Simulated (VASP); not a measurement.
# Li32O15 (a cell with a defect): relaxation of the atoms with PBE

Li32O15 (a cell with a defect):

```
CELL_PARAMETERS angstrom
4.62620 4.62620 -4.62620
-4.62620 -4.62620 -4.62620
-4.62620 4.62620 4.62620
ATOMIC_POSITIONS crystal
Li 0.25000 0.00000 0.02123
Li 0.50314 0.75122 0.00314
Li 0.75191 0.50191 0.99878
Li 0.74809 0.00000 0.49686
Li 0.99686 0.00000 0.24809
Li 0.25000 0.74686 0.24809
Li 0.49878 0.50191 0.25191
Li 0.75191 0.24878 0.25191
Li 0.00122 0.25314 0.00314
Li 0.52123 0.00000 0.75000
Li 0.74809 0.74686 0.75000
Li 0.97877 0.72877 0.47877
Li 0.25000 0.49809 0.49686
Li 0.50314 0.25314 0.50122
Li 0.99686 0.49809 0.75000
Li 0.25000 0.27123 0.75000
Li 0.25000 0.50191 0.00314
Li 0.52123 0.27123 0.02123
Li 0.75191 0.00000 0.00314
Li 0.74809 0.49809 0.50122
Li 0.00122 0.49809 0.24809
Li 0.25000 0.25314 0.25191
Li 0.50314 0.00000 0.25191
Li 0.74809 0.75122 0.24809
Li 0.99686 0.74686 0.99878
Li 0.50314 0.50191 0.75000
Li 0.75191 0.25314 0.75000
Li 0.99686 0.24878 0.49686
Li 0.25000 0.00000 0.47877
Li 0.49878 0.74686 0.49686
Li 0.97877 0.00000 0.75000
Li 0.25000 0.72877 0.75000
O 0.49974 0.75026 0.75000
O 0.75000 0.50000 0.75000
O 0.75000 0.00000 0.25000
O 0.00026 0.00000 0.99974
O 0.25000 0.75026 0.99974
O 0.49974 0.49948 0.99974
O 0.74948 0.24974 0.99974
O 0.00026 0.24974 0.75000
O 0.49974 0.00000 0.50026
O 0.75052 0.75026 0.50026
O 0.00026 0.75026 0.25052
O 0.25000 0.50000 0.25000
O 0.49974 0.24974 0.24948
O 0.00026 0.50052 0.50026
O 0.25000 0.24974 0.50026
```

This cell differs from its parent crystal: atoms taken out.

```
Program                : VASP 6.6.1
Task                   : relaxation of the atoms
Functional             : PBE
Potentials or basis    : VASP PAW PBE potentials, release 64 (Li_sv, O)
Cutoff                 : 650 eV
k mesh                 : 2 × 2 × 2, shifted
Occupations            : gaussian, width 0.01 eV
Spin                   : no spin polarisation
Dipole correction      : no
Charge                 : 2
Further INCAR settings : LREAL = Auto; ALGO = Normal; EDIFF = 1e-07; IBRION = 2; EDIFFG = -0.025; NSW = 65; NELECT = 184.0
```

| Item | Value |
| --- | --- |
| Energy gained by relaxing | 10.8 meV/atom |
| Ionic steps | 8 |
| Largest force after relaxing | 0.004 eV/Å |

Forces on the atoms (eV/Å):
```
Li  -0.001  0.001  0.001
Li   0.002 -0.004  0.002
Li  -0.002  0.002  0.004
Li  -0.002  0.004  0.002
Li   0.002  0.004 -0.002
Li  -0.004 -0.002 -0.002
Li   0.004  0.002 -0.002
Li  -0.002 -0.004 -0.002
Li   0.004 -0.002  0.002
Li   0.001  0.001 -0.001
Li  -0.002 -0.002 -0.004
Li   0.001 -0.001  0.001
Li  -0.004  0.002  0.002
Li   0.002 -0.002  0.004
Li   0.002  0.002 -0.004
Li  -0.001 -0.001 -0.001
Li   0.004 -0.002 -0.002
Li  -0.001  0.001 -0.001
Li   0.002 -0.004 -0.002
Li   0.002 -0.002 -0.004
Li  -0.004 -0.002  0.002
Li   0.004  0.002  0.002
Li  -0.002 -0.004  0.002
Li   0.002  0.004  0.002
Li  -0.002  0.002 -0.004
Li  -0.002 -0.002  0.004
Li   0.002  0.002  0.004
Li  -0.002  0.004 -0.002
Li   0.001 -0.001 -0.001
Li  -0.004  0.002 -0.002
Li  -0.001 -0.001  0.001
Li   0.001  0.001  0.001
O    0.001  0.001  0.000
O    0.000  0.000  0.000
O    0.000  0.000  0.000
O   -0.001  0.000  0.001
O    0.000  0.001  0.001
O   -0.001  0.000 -0.001
O    0.000  0.001 -0.001
O   -0.001 -0.001  0.000
O    0.001  0.000 -0.001
O    0.000 -0.001  0.001
O    0.001 -0.001  0.000
O    0.000  0.000  0.000
O   -0.001  0.001  0.000
O    0.001  0.000  0.001
O    0.000 -0.001 -0.001
```

The path:
```csv
step,energy change (eV),largest force (eV/Å),pressure (GPa)
1,0.0000,0.8700,-3.79
2,-0.3409,0.4869,-3.54
3,-0.4229,0.2157,-3.27
4,-0.4655,0.1409,-3.22
5,-0.4991,0.0854,-3.09
6,-0.5079,0.0318,-3.07
7,-0.5088,0.0286,-3.06
8,-0.5098,0.0042,-3.05
```

Final structure:
```cif
data_structure
_symmetry_space_group_name_H-M 'P 1'
_symmetry_Int_Tables_number 1
_cell_length_a 8.0128
_cell_length_b 8.0128
_cell_length_c 8.0128
_cell_angle_alpha 109.471
_cell_angle_beta 109.471
_cell_angle_gamma 109.471
_cell_volume 396.04
loop_
_atom_site_label
_atom_site_type_symbol
_atom_site_fract_x
_atom_site_fract_y
_atom_site_fract_z
_atom_site_occupancy
Li1 Li 0.25000 0.00000 0.03737 1
Li2 Li 0.50561 0.75297 0.00561 1
Li3 Li 0.75264 0.50264 0.99703 1
Li4 Li 0.74736 0.00000 0.49439 1
Li5 Li 0.99439 0.00000 0.24736 1
Li6 Li 0.25000 0.74439 0.24736 1
Li7 Li 0.49703 0.50264 0.25264 1
Li8 Li 0.75264 0.24703 0.25264 1
Li9 Li 0.00297 0.25561 0.00561 1
Li10 Li 0.53737 0.00000 0.75000 1
Li11 Li 0.74736 0.74439 0.75000 1
Li12 Li 0.96263 0.71263 0.46263 1
Li13 Li 0.25000 0.49736 0.49439 1
Li14 Li 0.50561 0.25561 0.50297 1
Li15 Li 0.99439 0.49736 0.75000 1
Li16 Li 0.25000 0.28737 0.75000 1
Li17 Li 0.25000 0.50264 0.00561 1
Li18 Li 0.53737 0.28737 0.03737 1
Li19 Li 0.75264 0.00000 0.00561 1
Li20 Li 0.74736 0.49736 0.50297 1
Li21 Li 0.00297 0.49736 0.24736 1
Li22 Li 0.25000 0.25561 0.25264 1
Li23 Li 0.50561 0.00000 0.25264 1
Li24 Li 0.74736 0.75297 0.24736 1
Li25 Li 0.99439 0.74439 0.99703 1
Li26 Li 0.50561 0.50264 0.75000 1
Li27 Li 0.75264 0.25561 0.75000 1
Li28 Li 0.99439 0.24703 0.49439 1
Li29 Li 0.25000 0.00000 0.46263 1
Li30 Li 0.49703 0.74439 0.49439 1
Li31 Li 0.96263 0.00000 0.75000 1
Li32 Li 0.25000 0.71263 0.75000 1
O1 O 0.49856 0.75144 0.75000 1
O2 O 0.75000 0.50000 0.75000 1
O3 O 0.75000 0.00000 0.25000 1
O4 O 0.00144 0.00000 0.99856 1
O5 O 0.25000 0.75144 0.99856 1
O6 O 0.49856 0.49711 0.99856 1
O7 O 0.74711 0.24856 0.99856 1
O8 O 0.00144 0.24856 0.75000 1
O9 O 0.49856 0.00000 0.50144 1
O10 O 0.75289 0.75144 0.50144 1
O11 O 0.00144 0.75144 0.25289 1
O12 O 0.25000 0.50000 0.25000 1
O13 O 0.49856 0.24856 0.24711 1
O14 O 0.00144 0.50289 0.50144 1
O15 O 0.25000 0.24856 0.50144 1
```

Levels at points of the mesh, in eV from the Fermi level:
```tsv
k point	band 90	band 91	band 92	band 93	band 94	band 95
(0.25, 0.25, 0.25)	-0.17	-0.17	-0.17	2.90	6.02	6.02
```

Wall time 20 min on 4 MPI ranks on AMD EPYC 7R43 64-Core Processor (Zen 3) (shared host), peak memory 0.46 GiB a rank.

Caveat: the cell carries a net charge on a neutralising background, which shifts energy and pressure; the cell differs from its parent crystal (atoms taken out); the cell is charged against a uniform background, so pressure and absolute levels hang on convention.
